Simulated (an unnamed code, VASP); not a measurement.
**Sb: VASP beside the unnamed code**

```
CELL_PARAMETERS angstrom
2.16484 1.24987 3.76880
-2.16484 1.24987 3.76880
0.00000 -2.49975 3.76880
ATOMIC_POSITIONS crystal
Sb 0.23364 0.23364 0.23364
Sb 0.76636 0.76636 0.76636
```

Change from the starting cell: volume scaled by 1.02, crystal datasets.

Alike in both runs: task electric field gradients; functional LDA; k mesh 12 × 12 × 12; occupations fermi-dirac, width 0.03 eV; no spin polarisation.

|  | VASP | unnamed code |
| --- | --- | --- |
| version | VASP 6.6.1 | unnamed code |
| potentials or method | VASP PAW LDA potentials, release 64 (Sb), cutoff 520 eV | all-electron PAW with datasets made for the crystal, scalar-relativistic |

The unnamed code gave:

| Property | Result |
| --- | --- |
| pressure (GPa) | -1.9 |
| traceless stress, the component that is largest in VASP (GPa) | -0.11 |
| rms of the force components (eV/Å) | 0.014 |
| size of Vzz on the site where it differs most (V/Å²) | 46.7 |

Which values does VASP return?

Pressure (GPa): -1.7; traceless stress, the component that is largest in VASP (GPa): -0.17; rms of the force components (eV/Å): 0.022; size of Vzz on the site where it differs most (V/Å²): 43.1.

LDA's correlation is that of Perdew and Zunger in VASP and of Perdew and Wang (1992) in the unnamed code. Atom by atom the forces differ by 0.036 eV/Å (rms over components). The unnamed code ran all-electron here, and VASP with PAW potentials.

Neither program's run includes spin-orbit coupling.

Time and hardware:

- unnamed code: 8.7 s of wall time on 1 thread of an Arm Neoverse V2, started by `dft run input.yaml --threads 1 --pin off --max-ram 3072MiB --backend cpu --events-out ev --progress --plain --runs-dir out`.

Each time is that of a single run on a host shared with other jobs, which can slow it. A time includes anything else that the run computed. The unnamed code was a development build. These times show the scale of the cost.
